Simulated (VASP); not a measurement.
Crystal: Fe.

```
Fe
1.0
     0.00000    2.51451    2.51451
     2.51451    0.00000    2.51451
     2.51451    2.51451    0.00000
Fe
2
Direct
  0.12500 0.12500 0.12500
  0.87500 0.87500 0.87500
```

* Program: VASP 6.6.1
* Task: relaxation of cell and atoms
* Functional: revPBE
* Potentials or basis: VASP PAW PBE potentials, release 64 (Fe)
* Cutoff: 600 eV
* k mesh: 11 × 11 × 11
* Occupations: fermi-dirac, width 0.1 eV
* Spin: no spin polarisation

At the start: pressure -10.0 GPa; volume 15.90 Å³/atom.

Question: How do energy, volume and symmetry change on relaxing?

Answer: Over 3 steps the energy falls by 43.3 meV/atom and the volume is 14.62 Å³/atom (-8.0 %); space group Fd-3m (No. 227, to 0.05 Å).

The path:
| step | energy change (eV) | largest force (eV/Å) | pressure (GPa) | volume (Å³) |
| --- | --- | --- | --- | --- |
| 1 | 0.0000 | 0.0000 | -9.98 | 31.80 |
| 2 | -0.0335 | 0.0000 | 10.21 | 27.46 |
| 3 | -0.0866 | 0.0000 | -0.08 | 29.24 |

Final structure:
```yaml
crystal:
  lattice:
    - [0.00000, 2.44516, 2.44516]
    - [2.44516, 0.00000, 2.44516]
    - [2.44516, 2.44516, 0.00000]
  atoms:
    - { symbol: Fe, position: [0.12500, 0.12500, 0.12500] }
    - { symbol: Fe, position: [0.87500, 0.87500, 0.87500] }
```

Caveat: the PAW data sets were made with another functional, which shifts forces and pressure a little; the run has no spin polarisation.

The revPBE cell relaxation behind this (2 atoms in its input) needed 97 s (wall time) on one MPI rank of AMD EPYC 7R43 (Zen 3). Launch command: `mpirun -np 1 vasp_std > vasp.out`. The host was shared, so the time is rough.
